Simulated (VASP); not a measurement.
A run of VASP 6.6.1:

The input POSCAR:

```
Tl
1.0
    0.0000000000      3.3736604466      3.3736604466
    3.3736604466      0.0000000000      3.3736604466
    3.3736604466      3.3736604466      0.0000000000
Tl
2
Direct
   -0.1250000000     -0.1250000000     -0.1250000000
    0.1250000000      0.1250000000      0.1250000000
```

INCAR.step1

```
ALGO = Normal
EDIFF = 1E-6
ENCUT = 520
GGA = CA
ISIF = 2
ISMEAR = -1
LASPH = True
LCHARG = True
LREAL = False
LWAVE = False
NBANDS = 20
NELM = 100
PREC = Accurate
SIGMA = 0.1
```

KPOINTS.step1

```
k-points
0
Gamma
  10 10 10
```

The input INCAR.step2:

```
ALGO = Normal
EDIFF = 1E-6
ENCUT = 520
GGA = CA
ICHARG = 11
ISIF = 2
ISMEAR = -5
LASPH = True
LCHARG = False
LORBIT = 11
LREAL = False
LWAVE = False
NEDOS = 1001
NELM = 100
PREC = Accurate
SIGMA = 0.1
```

Contents of KPOINTS.step2:

```
k-points
0
Gamma
  15 15 15
```

Potentials or basis: VASP PAW LDA potentials, release 64 (Tl_d).

Launch:

```bash
$ cat potpaw_LDA.64/Tl_d/POTCAR > POTCAR
$ cp INCAR.step1 INCAR
$ cp KPOINTS.step1 KPOINTS
$ mpirun -np 1 vasp_std > vasp.out
$ cp INCAR.step2 INCAR
$ cp KPOINTS.step2 KPOINTS
$ mpirun -np 1 vasp_std > vasp.out
```

Hardware: 1 thread of Intel(R) Xeon(R) Processor (Emerald Rapids), on a shared host.

Task: Estimate the wall time of this run.

Result: Run time: 2.2 min on 1 thread of Intel(R) Xeon(R) Processor (Emerald Rapids) (shared host), peak memory 0.25 GiB. Counts: k points 120.
